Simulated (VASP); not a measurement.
# Ti (I4/mmm) in VASP: a series of runs

Runs on Ti. Level: r2SCAN. Tasks: single point.

Program: VASP 6.6.1. These are calculated values, not measurements. Logs are shortened: lines on timing, memory, paths and dates and some standing lists are left out, and cuts for length are marked.

### Step 1. The cell of the first run

It takes space group I4/mmm (No. 139, tetragonal). The conventional cell has a = 3.282 Å, b = 3.282 Å, c = 3.184 Å, α = 90.00°, β = 90.00°, γ = 90.00°. Within 3.7 Å of Ti (site symmetry 4/mmm) lie 14 Ti at 2.81 to 3.28 Å.

### Step 2. Single point, r2SCAN (strain +0.000 along x and y, -0.030 along z)

POSCAR reads:

```
Ti
1.0
   -1.6410000000      1.6410000000      1.5917700000
    1.6410000000     -1.6410000000      1.5917700000
    1.6410000000      1.6410000000     -1.5917700000
Ti
1
Direct
    0.0000000000      0.0000000000      0.0000000000
```

INCAR.step1 reads:

```
SYSTEM = Ti
PREC = Accurate ; ENCUT = 520
ISMEAR = 0 ; SIGMA = 0.15
LREAL = .False. ; LASPH = .True.
NELM = 80 ; NBANDS = 12
GGA = PE ; ALGO = Normal
EDIFF = 1E-4 ; LWAVE = .True.
LCHARG = .False.
```

INCAR.step2 reads:

```
SYSTEM = Ti
PREC = Accurate ; ENCUT = 520
EDIFF = 1E-6 ; ISMEAR = 0
SIGMA = 0.15 ; LREAL = .False.
LASPH = .True. ; NELM = 80
ALGO = Normal ; ISIF = 2
LWAVE = .False. ; LCHARG = .False.
METAGGA = R2SCAN ; LMIXTAU = .True.
NBANDS = 12 ; ISTART = 1
```

KPOINTS reads:

```
regular mesh
0
Gamma
  20 20 20
  0 0 0
```

Potentials or basis: VASP PAW PBE potentials, release 64 (Ti_sv).

The run is started by

```console
$ cat potpaw_PBE.64/Ti_sv/POTCAR > POTCAR
$ cp INCAR.step1 INCAR
$ mpirun -np 1 vasp_std > vasp.out
$ cp INCAR.step2 INCAR
$ mpirun -np 1 vasp_std > vasp.out
```

OUTCAR:

```text
SYSTEM = Ti
   PREC = Accurate
   ENCUT = 520
   EDIFF = 1E-6
   ISMEAR = 0
   LREAL = .False.
   LASPH = .True.
   NELM = 80
   ISIF = 2
   METAGGA = R2SCAN
   ISTART = 1

 ion  position               nearest neighbor table
   1  0.000  0.000  0.000-

  LATTYP: Found a body centered tetragonal cell.
 ALAT       =     3.2820000000
 C/A-ratio  =     0.9700000000

  Lattice vectors:

 A1 = (  -1.6410000000,   1.6410000000,   1.5917700000)
 A2 = (   1.6410000000,  -1.6410000000,   1.5917700000)
 A3 = (   1.6410000000,   1.6410000000,  -1.5917700000)

Analysis of symmetry for initial positions (statically):
=====================================================================
 Subroutine PRICEL returns:
 Original cell was already a primitive cell.

 Routine SETGRP: Setting up the symmetry group for a
 body centered tetragonal supercell.

 Subroutine GETGRP returns: Found 16 space group operations
 (whereof 16 operations were pure point group operations)
 out of a pool of 16 trial point group operations.

The static configuration has the point symmetry D_4h.

Analysis of symmetry for dynamics (positions and initial velocities):
=====================================================================
 Subroutine PRICEL returns:
 Original cell was already a primitive cell.

 Routine SETGRP: Setting up the symmetry group for a
 body centered tetragonal supercell.

 Subroutine GETGRP returns: Found 16 space group operations
 (whereof 16 operations were pure point group operations)
 out of a pool of 16 trial point group operations.

The dynamic configuration has the point symmetry D_4h.

 Subroutine INISYM returns: Found 16 space group operations
 (whereof 16 operations are pure point group operations),
 and found     1 'primitive' translations

----------------------------------------------------------------------------------------

                                     Primitive cell

  volume of cell :      17.1458

  direct lattice vectors                    reciprocal lattice vectors
    -1.641000000  1.641000000  1.591770000     0.000000000  0.304692261  0.314115733
     1.641000000 -1.641000000  1.591770000     0.304692261  0.000000000  0.314115733
     1.641000000  1.641000000 -1.591770000     0.304692261  0.304692261  0.000000000

  length of vectors
     2.814159507  2.814159507  2.814159507     0.437614062  0.437614062  0.430899928

  position of ions in fractional coordinates (direct lattice)
     0.000000000  0.000000000  0.000000000
[... 78 lines left out ...]
   EDIFFG = 0.1E-04   stopping-criterion for IOM
   NSW    =      0    number of steps for IOM
   IBRION =     -1    ionic relax: 0-MD 1-quasi-New 2-CG
   NFREE  =      0    steps in history (QN), initial steepest desc. (CG)
   ISIF   =      2    stress and relaxation
   ISYM   =      2    0-nonsym 1-usesym 2-fastsym
   POTIM  = 0.5000    time-step for ionic-motion
   TEBEG  =    0.0;   TEEND  =   0.0 temperature during run
   PSTRESS=    0.0 pullay stress
   NELECT =      12.0000    total number of electrons
   NUPDOWN=      -1.0000    fix difference up-down
   EMIN   =  10.00;   EMAX   =-10.00  energy-range for DOS
   EFERMI =   0.00;   METHOD = LEGACY
   ISMEAR =     0;   SIGMA  =   0.15  broadening in eV -4-tet -1-fermi 0-gaus
   EFERMI_NEDOS =   21; number of points for ismear=-14 and -15
   IALGO  =     38    algorithm
   IMIX   =      4    mixing-type and parameters
     AMIX     =   0.40;   BMIX     =  1.00
     AMIX_MAG =   1.60;   BMIX_MAG =  1.00
  volume/ion in A,a.u.               =      17.15       115.71
  Fermi-wavevector in a.u.,A,eV,Ry     =   1.453504  2.746723 28.744654  2.112673
  Thomas-Fermi vector in A             =   2.570762
   LORBIT       =      0    0 simple, 1 ext, 2 COOP (PROOUT), +10 PAW based schemes
   METAGGA = R2SCAN    functional components
   LHFCALC =     F    Hartree Fock is set to
   AEXX    =    0.0000 exact exchange contribution
   IVDW    =     0    specifies the selected vdW correction
   LEPSILON=     F    determine dielectric tensor
   LRPA    =     F    only Hartree local field effects (RPA)
 non-spin polarized calculation
 Gauss-broadening in eV      SIGMA  =   0.15
  energy-cutoff  :      520.00
  volume of cell :       17.15
 maximum number of plane-waves:       482
 NGX is ok and might be reduce to    24

 number of electron      11.9999999 magnetization

 Free energy of the ion-electron system (eV)
  ---------------------------------------------------
  ext. energy  EPLUGINS =         0.00000000
  ---------------------------------------------------
  free energy    TOTEN  =       -12.82692485 eV

  energy without entropy =      -12.80204541  energy(sigma->0) =      -12.81448513

 E-fermi :   8.2601     XC(G=0): -12.4661

 val. band max:        8.2578197197   @ k =   0.3000   0.2000   0.0000
 cond. band min:       8.2606055518   @ k =  -0.2000  -0.2000   0.0500
 fundamental gap:      0.0027858322
 Fermi energy:         8.2600805602

 k-point     1 :       0.0000    0.0000    0.0000
  band No.  band energies     occupation
      1     -50.6261      2.00000
      2     -25.4155      2.00000
      3     -25.4133      2.00000
      4     -25.4133      2.00000
      5       1.8902      2.00000
      6       9.2485      0.00000
      7       9.5010      0.00000
      8       9.5010      0.00000
      9      11.0659      0.00000
     10      11.3590      0.00000
     11      26.2437      0.00000
     12      26.2437      0.00000
[... 331 lines left out ...]
 k-point    24 :      -0.3500    0.0500    0.0000
  band No.  band energies     occupation
      1     -50.5192      2.00000
      2     -25.9456      2.00000
      3     -25.5828      2.00000
      4     -25.4298      2.00000
      5       4.8900      2.00000
      6       8.1956      1.45656
      7       8.5409      0.00810
      8      11.1150      0.00000
      9      11.4376      0.00000
     10      11.7432      0.00000
     11      20.7317      0.00000
     12      23.4196      0.00000

 [... further k-points ...]
[... 5 lines left out ...]
  --------------------------------------------------------------------------------------
  -------------------------------------------------------------------------------------
  Total        0.1289708      0.1289708     -0.0107217      0.0000000      0.0000000      0.0000000
  in kB       12.0515969     12.0515969     -1.0018838      0.0000000      0.0000000      0.0000000
  external PRESSURE =       7.7004367 kB  Pullay stress =       0.0000000 kB

 VOLUME and BASIS-vectors are now :
 -----------------------------------------------------------------------------
  energy-cutoff  :      520.00
  volume of cell :       17.15
      direct lattice vectors                 reciprocal lattice vectors
    -1.641000000  1.641000000  1.591770000     0.000000000  0.304692261  0.314115733
     1.641000000 -1.641000000  1.591770000     0.304692261  0.000000000  0.314115733
     1.641000000  1.641000000 -1.591770000     0.304692261  0.304692261  0.000000000

 POSITION                                       TOTAL-FORCE (eV/Angst)
 -----------------------------------------------------------------------------------
      0.00000      0.00000      0.00000         0.000000     -0.000000      0.000000
 -----------------------------------------------------------------------------------
    total drift:                               -0.000000      0.000000      0.000000

  FREE ENERGIE OF THE ION-ELECTRON SYSTEM (eV)
  ---------------------------------------------------
  free  energy   TOTEN  =       -12.8269248455 eV

  energy  without entropy=      -12.8020454149  energy(sigma->0) =      -12.81448513
```

OUTCAR.step1:

```text
SYSTEM = Ti
   PREC = Accurate
   ENCUT = 520
   ISMEAR = 0
   LREAL = .False.
   LASPH = .True.
   NELM = 80
[... 578 lines left out ...]
 -----------------------------------------------------------------------------------
      0.00000      0.00000      0.00000         0.000000      0.000000     -0.000000
 -----------------------------------------------------------------------------------
    total drift:                               -0.000000      0.000000      0.000000

  FREE ENERGIE OF THE ION-ELECTRON SYSTEM (eV)
  ---------------------------------------------------
  free  energy   TOTEN  =        -7.7382851120 eV

  energy  without entropy=       -7.7123889736  energy(sigma->0) =       -7.72533704
```

OSZICAR.step1:

```text
N       E                     dE             d eps       ncg     rms          rms(c)
DAV:   1     0.869714481351E+02    0.86971E+02   -0.65530E+03 15420   0.120E+03
DAV:   2    -0.440642889291E+01   -0.91378E+02   -0.89006E+02 15704   0.297E+02
DAV:   3    -0.865769412932E+01   -0.42513E+01   -0.41996E+01 21300   0.652E+01
DAV:   4    -0.875075712309E+01   -0.93063E-01   -0.92961E-01 17220   0.844E+00
DAV:   5    -0.875291200870E+01   -0.21549E-02   -0.21548E-02 18220   0.116E+00    0.836E+00
DAV:   6    -0.773063898410E+01    0.10223E+01   -0.24073E+00 16656   0.221E+01    0.213E+00
DAV:   7    -0.772774396903E+01    0.28950E-02   -0.72384E-02 18320   0.291E+00    0.127E+00
DAV:   8    -0.773777661933E+01   -0.10033E-01   -0.35645E-02 16072   0.217E+00    0.102E-01
DAV:   9    -0.773823619307E+01   -0.45957E-03   -0.27803E-03 18548   0.495E-01    0.805E-02
DAV:  10    -0.773828511196E+01   -0.48919E-04   -0.22604E-04 15980   0.168E-01
   1 F= -.77382851E+01 E0= -.77253370E+01  d E =-.258961E-01
```

It took 12 min on 1 thread of AMD EPYC 7R43 (Zen 3), shared host; peak memory 0.21 GiB.

What came out:

```yaml
Free_energy: -12.8269 eV
Pressure: 0.8 GPa
Band_gap_on_the_k_mesh: zero (bands 6 and 7 overlap by 1.81 eV)
```

Stress tensor (GPa, compression positive):
```
 1.21  0.00  0.00
 0.00  1.21  0.00
 0.00  0.00 -0.10
```

Levels at points of the mesh, in eV from the Fermi level:
| k point | band 4 | band 5 | band 6 | band 7 | band 8 | band 9 |
| --- | --- | --- | --- | --- | --- | --- |
| (0.00, 0.00, 0.00) | -33.67 | -6.37 | 0.99 | 1.24 | 1.24 | 2.81 |
| (0.50, 0.00, 0.00) | -33.69 | -2.61 | -0.44 | 1.08 | 3.02 | 3.40 |
| (0.50, 0.50, 0.00) | -33.67 | -2.62 | -0.15 | 0.85 | 2.78 | 3.26 |
| (0.50, 0.50, 0.50) | -34.14 | -2.35 | -2.28 | 4.17 | 4.17 | 4.21 |

Caveat: the cell differs from its parent crystal (strain +0.000 along x and y, -0.030 along z); the PAW data sets were made with another functional, which shifts forces and pressure a little.

(Continued in part 2 of 2.)
